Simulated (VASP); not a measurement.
# TaBPS2 (an interface model) in VASP: single point with PBE+D4

Aim: the single point of TaBPS2 (an interface model) with PBE+D4.

Everything below comes from runs of VASP 6.6.1. Logs are shortened: lines on timing, memory, paths and dates and some standing lists are left out, and cuts for length are marked.

## 1. The cell of the first run

The cell holds layers of an interface, 5 atoms: a = 3.261 Å, b = 3.261 Å, c = 21.320 Å, α = 90.00°, β = 90.00°, γ = 120.00°.

## 2. Single point, PBE+D4

INCAR reads:

```
  ALGO = Normal
  DIPOL = 0.5 0.5 0.514
  EDIFF = 1E-6
  ENCUT = 420
  GGA = PE
  GGA_COMPAT = False
  IDIPOL = 3
  ISIF = 2
  ISMEAR = 0
  IVDW = 13
  LASPH = True
  LCHARG = True
  LDIPOL = True
  LELF = True
  LREAL = False
  LVACPOTAV = True
  LVHAR = True
  LWAVE = False
  NBANDS = 24
  NELM = 120
  NELMDL = -8
  PREC = Accurate
  SIGMA = 0.04
```

KPOINTS reads:

```
k-points
0
Gamma
  12 12 1
```

POSCAR reads:

```
TaBPS2
1.0
    3.2605965391      0.0000000000      0.0000000000
   -1.6302982695      2.8237594343      0.0000000000
    0.0000000000      0.0000000000     21.3200000000
S Ta B P
2 1 1 1
Direct
    0.6666666667      0.3333333333      0.3446454450
    0.6666666667      0.3333333333      0.4931233435
    0.3333333333      0.6666666667      0.4188931431
    0.3333333333      0.6666666667      0.6575438675
    0.6666666667      0.3333333333      0.6570887600
```

Potentials or basis: VASP PAW PBE potentials, release 64 (S, Ta_pv, B, P).

The run is started by

```bash
> cat potpaw_PBE.64/S/POTCAR potpaw_PBE.64/Ta_pv/POTCAR potpaw_PBE.64/B/POTCAR potpaw_PBE.64/P/POTCAR > POTCAR
> mpirun -np 1 vasp_std > vasp.out
```

OUTCAR:

```text
EDIFF = 1E-6
   ENCUT = 420
   GGA = PE
   ISIF = 2
   ISMEAR = 0
   IVDW = 13
   LASPH = True
   LREAL = False
   NELM = 120
   NELMDL = -8
   PREC = Accurate

 ion  position               nearest neighbor table
   1  0.667  0.333  0.345-   3 2.46   3 2.46   3 2.46
   2  0.667  0.333  0.493-   3 2.46   3 2.46   3 2.46
   3  0.333  0.667  0.419-   2 2.46   2 2.46   2 2.46   1 2.46   1 2.46   1 2.46
   4  0.333  0.667  0.658-   5 1.88   5 1.88   5 1.88
   5  0.667  0.333  0.657-   4 1.88   4 1.88   4 1.88

  LATTYP: Found a hexagonal cell.
 ALAT       =     3.2605965391
 C/A-ratio  =     6.5386808041

  Lattice vectors:

 A1 = (   3.2605965391,   0.0000000000,   0.0000000000)
 A2 = (  -1.6302982695,   2.8237594343,   0.0000000000)
 A3 = (   0.0000000000,   0.0000000000,  21.3200000000)

Analysis of symmetry for initial positions (statically):
=====================================================================
 Subroutine PRICEL returns:
 Original cell was already a primitive cell.

 Routine SETGRP: Setting up the symmetry group for a
 hexagonal supercell.

 Subroutine GETGRP returns: Found  6 space group operations
 (whereof  6 operations were pure point group operations)
 out of a pool of 24 trial point group operations.

The static configuration has the point symmetry C_3v.

Analysis of symmetry for dynamics (positions and initial velocities):
=====================================================================
 Subroutine PRICEL returns:
 Original cell was already a primitive cell.

 Routine SETGRP: Setting up the symmetry group for a
 hexagonal supercell.

 Subroutine GETGRP returns: Found  6 space group operations
 (whereof  6 operations were pure point group operations)
 out of a pool of 24 trial point group operations.

The dynamic configuration has the point symmetry C_3v.

 Subroutine INISYM returns: Found  6 space group operations
 (whereof  6 operations are pure point group operations),
 and found     1 'primitive' translations

----------------------------------------------------------------------------------------

                                     Primitive cell

  volume of cell :     196.2962

  direct lattice vectors                    reciprocal lattice vectors
     3.260596539  0.000000000  0.000000000     0.306692345  0.177068908  0.000000000
    -1.630298269  2.823759434  0.000000000     0.000000000  0.354137816  0.000000000
     0.000000000  0.000000000 21.320000000     0.000000000  0.000000000  0.046904315

  length of vectors
     3.260596539  3.260596539 21.320000000     0.354137816  0.354137816  0.046904315

  position of ions in fractional coordinates (direct lattice)
     0.666666667  0.333333333  0.344645445
     0.666666667  0.333333333  0.493123344
     0.333333333  0.666666667  0.418893143
     0.333333333  0.666666667  0.657543868
     0.666666667  0.333333333  0.657088760

  ion indices of the primitive-cell ions
   primitive index   ion index
                 1           1
                 2           2
                 3           3
                 4           4
                 5           5

----------------------------------------------------------------------------------------

 KPOINTS: k-points

Automatic generation of k-mesh.
 Grid dimensions read from file:
 generate k-points for:   12   12    1

 Generating k-lattice:

  Cartesian coordinates                     Fractional coordinates (reciprocal lattice)
     0.025557695  0.014755742  0.000000000     0.083333333  0.000000000  0.000000000
     0.000000000  0.029511485  0.000000000     0.000000000  0.083333333  0.000000000
     0.000000000  0.000000000  0.046904315     0.000000000  0.000000000  1.000000000

  Length of vectors
     0.029511485  0.029511485  0.046904315

  Shift w.r.t. Gamma in fractional coordinates (k-lattice)
     0.000000000  0.000000000  0.000000000

 Subroutine IBZKPT returns following result:
 ===========================================

 Found     19 irreducible k-points:

 Following reciprocal coordinates:
            Coordinates               Weight
  0.000000  0.000000  0.000000      1.000000
  0.083333 -0.000000  0.000000      6.000000
  0.166667 -0.000000  0.000000      6.000000
  0.250000 -0.000000  0.000000      6.000000
  0.333333 -0.000000  0.000000      6.000000
  0.416667  0.000000  0.000000      6.000000
[... 11 lines left out ...]
  0.333333  0.250000  0.000000     12.000000
  0.333333  0.333333  0.000000      2.000000
   k-points           NKPTS =     19   k-points in BZ     NKDIM =     19   number of bands    NBANDS=     24
   number of dos      NEDOS =    301   number of ions     NIONS =      5
   total plane-waves  NPLWV =  82944
   dimension x,y,z NGX =    24 NGY =   24 NGZ =  144
   dimension x,y,z NGXF=    48 NGYF=   48 NGZF=  288
   ions per type =               2   1   1   1
   NGX,Y,Z   is equivalent  to a cutoff of  12.24, 12.24, 11.23 a.u.
   NGXF,Y,Z  is equivalent  to a cutoff of  24.47, 24.47, 22.46 a.u.
 SYSTEM =  unknown system
   PREC   = accura    normal or accurate (medium, high low for compatibility)
   ISTART =      0    job   : 0-new  1-cont  2-samecut
   ICHARG =      2    charge: 1-file 2-atom 10-const
   ISPIN  =      1    spin polarized calculation?
   LNONCOLLINEAR =      F non collinear calculations
   LSORBIT =      F    spin-orbit coupling
   LASPH  =      T    aspherical Exc in radial PAW
   ENCUT  =  420.0 eV  30.87 Ry    5.56 a.u.   5.45  5.45 35.63*2*pi/ulx,y,z
   NELM   =    120;   NELMIN=  2; NELMDL= -8     # of ELM steps
   EDIFF  = 0.1E-05   stopping-criterion for ELM
   LREAL  =      F    real-space projection
   EDIFFG = 0.1E-04   stopping-criterion for IOM
   NSW    =      0    number of steps for IOM
   IBRION =     -1    ionic relax: 0-MD 1-quasi-New 2-CG
   NFREE  =      0    steps in history (QN), initial steepest desc. (CG)
   ISIF   =      2    stress and relaxation
   ISYM   =      2    0-nonsym 1-usesym 2-fastsym
   POTIM  = 0.5000    time-step for ionic-motion
   TEBEG  =    0.0;   TEEND  =   0.0 temperature during run
   PSTRESS=    0.0 pullay stress
   NELECT =      31.0000    total number of electrons
   NUPDOWN=      -1.0000    fix difference up-down
   EMIN   =  10.00;   EMAX   =-10.00  energy-range for DOS
   EFERMI =   0.00;   METHOD = LEGACY
   ISMEAR =     0;   SIGMA  =   0.04  broadening in eV -4-tet -1-fermi 0-gaus
   EFERMI_NEDOS =   21; number of points for ismear=-14 and -15
   IALGO  =     38    algorithm
   IMIX   =      4    mixing-type and parameters
     AMIX     =   0.40;   BMIX     =  1.00
     AMIX_MAG =   1.60;   BMIX_MAG =  1.00
  volume/ion in A,a.u.               =      39.26       264.93
  Fermi-wavevector in a.u.,A,eV,Ry     =   0.884894  1.672208 10.653878  0.783038
  Thomas-Fermi vector in A             =   2.005855
   LORBIT       =      0    0 simple, 1 ext, 2 COOP (PROOUT), +10 PAW based schemes
   GGA     = PE    functional components
   LHFCALC =     F    Hartree Fock is set to
   AEXX    =    0.0000 exact exchange contribution
   IVDW    =    13    specifies the selected vdW correction
   LEPSILON=     F    determine dielectric tensor
   LRPA    =     F    only Hartree local field effects (RPA)
 non-spin polarized calculation
 Gauss-broadening in eV      SIGMA  =   0.04
  energy-cutoff  :      420.00
  volume of cell :      196.30
 maximum number of plane-waves:      3901
 NGX is ok and might be reduce to    24
   NGX = 11   NGY = 11   NGZ = 71

 dipolmoment           0.000000      0.000000      0.132979 electrons x Angstroem

 number of electron      30.9999999 magnetization

 dipolmoment           0.000000      0.000000     -0.032364 electrons x Angstroem

 Free energy of the ion-electron system (eV)
  ---------------------------------------------------
  ext. energy  EPLUGINS =         0.00000000
  ---------------------------------------------------
  free energy    TOTEN  =       -35.28054139 eV

  energy without entropy =      -35.27982149  energy(sigma->0) =      -35.28018144

 E-fermi :  -1.0107     XC(G=0):  -5.0863

 val. band max:       -1.0429744778   @ k =   0.2500  -0.0000   0.0000
 cond. band min:      -0.9137808721   @ k =   0.3333   0.1667   0.0000
 fundamental gap:      0.1291936056
 Fermi energy:        -1.0107028878

 k-point     1 :       0.0000    0.0000    0.0000
  band No.  band energies     occupation
      1     -35.3883      2.00000
      2     -35.2274      2.00000
      3     -35.2274      2.00000
      4     -15.1750      2.00000
      5     -14.4393      2.00000
      6     -13.6131      2.00000
[... 16 lines left out ...]
     23       3.5585      0.00000
     24       4.0484      0.00000

 k-point     2 :       0.0833   -0.0000    0.0000
  band No.  band energies     occupation
      1     -35.3834      2.00000
      2     -35.2532      2.00000
      3     -35.2333      2.00000
      4     -15.0685      2.00000
      5     -14.3379      2.00000
      6     -13.5779      2.00000
[... 16 lines left out ...]
     23       3.9722      0.00000
     24       4.4716      0.00000

 k-point     3 :       0.1667   -0.0000    0.0000
  band No.  band energies     occupation
      1     -35.3700      2.00000
      2     -35.3231      2.00000
      3     -35.2493      2.00000
      4     -14.7667      2.00000
      5     -14.0376      2.00000
      6     -13.4774      2.00000
[... 16 lines left out ...]
     23       4.9842      0.00000
     24       5.0757      0.00000
[... 379 lines left out ...]
 k-point    18 :       0.3333    0.2500    0.0000
  band No.  band energies     occupation
      1     -35.5361      2.00000
      2     -35.4227      2.00000
      3     -35.3081      2.00000
      4     -13.0677      2.00000
      5     -12.9101      2.00000
      6     -11.4132      2.00000
[... 16 lines left out ...]
     23       5.5828      0.00000
     24       6.0455      0.00000

 k-point    19 :       0.3333    0.3333    0.0000
  band No.  band energies     occupation
      1     -35.5077      2.00000
      2     -35.4667      2.00000
      3     -35.3057      2.00000
      4     -12.9918      2.00000
      5     -12.8723      2.00000
      6     -11.1801      2.00000
[... 16 lines left out ...]
     23       6.0562      0.00000
     24       6.2922      0.00000

------------------------ aborting loop because EDIFF is reached ----------------------------------------

  DFT-D4 for vdW energy calculation

  Edisp (eV):   -1.22376

  FORCE on cell =-STRESS in cart. coord.  units (eV):
  Direction    XX          YY          ZZ          XY          YZ          ZX
  --------------------------------------------------------------------------------------
  -------------------------------------------------------------------------------------
  Total      -0.34300    -0.34300    -0.01459    -0.00000     0.00000     0.00000
  in kB      -2.79959    -2.79959    -0.11905    -0.00000     0.00000     0.00000
  external pressure =       -1.91 kB  Pullay stress =        0.00 kB

 VOLUME and BASIS-vectors are now :
 -----------------------------------------------------------------------------
  energy-cutoff  :      420.00
  volume of cell :      196.30
      direct lattice vectors                 reciprocal lattice vectors
     3.260596539  0.000000000  0.000000000     0.306692345  0.177068908  0.000000000
    -1.630298269  2.823759434  0.000000000     0.000000000  0.354137816  0.000000000
     0.000000000  0.000000000 21.320000000     0.000000000  0.000000000  0.046904315

 POSITION                                       TOTAL-FORCE (eV/Angst)
 -----------------------------------------------------------------------------------
      1.63030      0.94125      7.34784        -0.000000      0.000000     -0.003805
      1.63030      0.94125     10.51339        -0.000000      0.000000     -0.000418
     -0.00000      1.88251      8.93080        -0.000000      0.000000     -0.001483
     -0.00000      1.88251     14.01884         0.000000      0.000000      0.000451
      1.63030      0.94125     14.00913         0.000000     -0.000000      0.005255
 -----------------------------------------------------------------------------------
    total drift:                               -0.000000      0.000000     -0.000013

  FREE ENERGIE OF THE ION-ELECTRON SYSTEM (eV)
  ---------------------------------------------------
  free  energy   TOTEN  =       -36.5043055045 eV

  energy  without entropy=      -36.5035856077  energy(sigma->0) =      -36.50394556

 vacuum level on the upper side and lower side of the slab         4.243         4.876
```

Run time: 4.2 min. Hardware: 1 thread of Intel Xeon 8259CL, shared host; peak memory 0.32 GiB.

What came out:

```
Free energy                : -36.5043 eV
Largest force              : 0.005 eV/Å
Band gap on the k mesh     : zero (an odd number of electrons rules out a gap without spin polarisation)
Dispersion energy per atom : -0.245 eV
```

Forces on the atoms (eV/Å):
```
S    0.000  0.000 -0.004
S    0.000  0.000  0.000
Ta   0.000  0.000 -0.001
B    0.000  0.000  0.000
P    0.000  0.000  0.005
```

Levels at points of the mesh, in eV from the Fermi level:
| k point | band 13 | band 14 | band 15 | band 16 | band 17 | band 18 |
| --- | --- | --- | --- | --- | --- | --- |
| (0.00, 0.00, 0.00) | -1.63 | -1.09 | -1.09 | 0.88 | 3.45 | 3.45 |
| (0.50, 0.00, 0.00) | -1.87 | -1.05 | -0.85 | -0.27 | 1.56 | 2.73 |

Caveat: spin-orbit coupling is left out, which moves the levels of the heavy elements; an odd number of electrons without spin polarisation forces a metal; a magnetic or distorted state may lie lower.

The gap in the log of VASP goes by the Fermi energy; the results here count the filled bands.